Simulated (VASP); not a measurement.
# La2MoF: single point with PBE

La2MoF:

```
La Mo F
1.0
     3.55377    0.01767    0.02844
    -0.12535    3.54845   -0.02963
    -0.53716   -0.43986   15.19166
La Mo F
4 2 2
Cartesian
  0.4997 2.3490 1.9552
  2.2665 0.6429 9.5308
  0.4658 2.3817 5.6276
  1.8615 0.0900 13.2907
  2.3196 0.5826 3.8129
  -0.0870 1.9356 11.3667
  0.5115 0.6127 7.5601
  0.5675 0.5644 0.0231
```

```json
{"Program": "VASP 6.6.1", "Task": "single point", "Functional": "PBE", "Potentials or basis": "VASP PAW PBE potentials, release 64 (La, Mo_sv, F)", "Cutoff": "600 eV", "k mesh": "6 × 6 × 1", "Occupations": "gaussian, width 0.1 eV", "Spin": "no spin polarisation"}
```

- Pressure: 0.1 GPa
- Largest force: 0.066 eV/Å
- Band gap on the k mesh: zero (bands 43 and 44 overlap by 0.80 eV)

Forces on the atoms (eV/Å):
```
La  -0.003 -0.002 -0.023
La   0.005 -0.048 -0.045
La  -0.002 -0.005  0.023
La  -0.011  0.005  0.039
Mo   0.005  0.009  0.003
Mo   0.028  0.042  0.004
F   -0.023  0.006  0.015
F    0.001 -0.006 -0.017
```

Stress tensor (GPa, compression positive):
```
0.06 0.03 0.07
0.03 0.09 0.10
0.07 0.10 0.12
```

Levels at points of the mesh, in eV from the Fermi level:
```tsv
k point	band 40	band 41	band 42	band 43	band 44	band 45	band 46	band 47
(0.00, 0.00, 0.00)	-1.12	-0.78	0.09	0.21	0.30	0.38	0.61	0.68
(0.50, 0.00, 0.00)	-0.33	-0.14	-0.11	0.06	0.24	0.87	0.97	1.35
(0.00, 0.50, 0.00)	-0.40	-0.38	-0.14	-0.12	0.40	1.07	1.26	1.33
(0.50, 0.50, 0.00)	-0.77	-0.64	-0.49	-0.39	0.29	0.57	1.20	1.86
```

Run time: 17 min on 1 thread of Intel Xeon 8259CL, with other jobs on the host, peak memory 0.44 GiB.

Caveat: the k points lie up to 0.41 Å⁻¹ apart, too coarse for converged energies and pressures of a metal; spin-orbit coupling is left out, which moves the levels of the heavy elements.
